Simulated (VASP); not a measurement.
Input of a VASP 6.6.1 run:

File POSCAR:

```
Al
1.0
    0.0758992500      2.0239800000      2.0239800000
    2.0239800000      0.0758992500      2.0239800000
    2.0998792500      2.0998792500      0.0000000000
Al
1
Direct
    0.0000000000      0.0000000000      0.0000000000
```

INCAR.step1

```
SYSTEM = Al
  ALGO = Normal
  EDIFF = 1E-4
  ENCUT = 520
  GGA = PE
  ISMEAR = 0
  LASPH = .True.
  LCHARG = .False.
  LREAL = .False.
  LWAVE = .True.
  NBANDS = 8
  NELM = 60
  PREC = Accurate
  SIGMA = 0.15
```

The input INCAR.step2:

```
SYSTEM = Al
  ALGO = Normal
  EDIFF = 1E-6
  ENCUT = 520
  ISIF = 2
  ISMEAR = 0
  ISTART = 1
  LASPH = .True.
  LCHARG = .False.
  LMIXTAU = .True.
  LREAL = .False.
  LWAVE = .False.
  METAGGA = R2SCAN
  NBANDS = 8
  NELM = 60
  PREC = Accurate
  SIGMA = 0.15
```

File KPOINTS:

```
k-points
0
Gamma
  20 20 20
  0 0 0
```

Potentials or basis: VASP PAW PBE potentials, release 64 (Al).

Command:

```console
$ cat potpaw_PBE.64/Al/POTCAR > POTCAR
$ cp INCAR.step1 INCAR
$ mpirun -np 1 vasp_std > vasp.out
$ cp INCAR.step2 INCAR
$ mpirun -np 1 vasp_std > vasp.out
```

(1) What does it give for the pressure?

(2) What does it give for the band gap on the k mesh?

## Answers

(1) -3.1 GPa.

(2) zero (an odd number of electrons rules out a gap without spin polarisation).

Caveat: the cell differs from its parent crystal (strain +0.0750 x Voigt [0, 0, 0, 0, 0, 1]); the cell stands under tension; the PAW data sets were made with another functional, which shifts forces and pressure a little.

Time and hardware: a run of the r2SCAN single point behind this needed 2.4 min of wall time on one MPI rank of Intel Xeon 6975P-C (Granite Rapids). The host was shared, so the time is rough.
